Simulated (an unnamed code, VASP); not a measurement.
Two plane-wave programs on SnO2

```
Sn O
1.0
     4.82719    0.00000    0.00000
     0.00000    4.82719    0.00000
     0.00000    0.00000    3.23815
Sn O
2 4
Cartesian
  2.4136 2.4136 1.6191
  0.0000 0.0000 0.0000
  0.9337 3.8935 1.6191
  3.8935 0.9337 1.6191
  1.4799 1.4799 0.0000
  3.3473 3.3473 0.0000
```

Alike in both runs: functional PBE; k mesh 6 × 6 × 8; occupations gaussian, width 0.02 eV; no spin polarisation.

The unnamed code relaxed the structure, and its values are those at the end. VASP's run is a single point on that final structure, the one shown.

|  | VASP | unnamed code |
| --- | --- | --- |
| version | VASP 6.6.1 | unnamed code |
| potentials or method | VASP PAW PBE potentials, release 64 (Sn_d, O) | scalar-relativistic, plane waves, PAW |
| plane-wave cutoff (eV) | 520 | 420 |
| valence electrons in the cell | 52 | 52 |

The unnamed code gave:

- gap on the k mesh at the Fermi level (eV): 0.68
- least direct gap on the mesh (eV): 0.68
- pressure (GPa): 0.0
- rms of the force components (eV/Å): 0.000

Estimate VASP's values.

gap on the k mesh at the Fermi level (eV): 0.67; least direct gap on the mesh (eV): 0.67; pressure (GPa): 0.6; rms of the force components (eV/Å): 0.008.

With one functional, cell and mesh, what is left measures potentials, basis and numerics.

Time and hardware:

- unnamed code: 8 s of wall time on 8 threads of an Arm Neoverse V1, started by `dft run input.yaml --threads 8 --pin off --max-ram 16384MiB --backend cpu --events-out ev --progress --plain --runs-dir out`.

Each run was timed once on a shared host, so it is rough. The unnamed code's time covers its whole relaxation, of 8 steps. The unnamed code was a development build. These times show the scale of the cost.
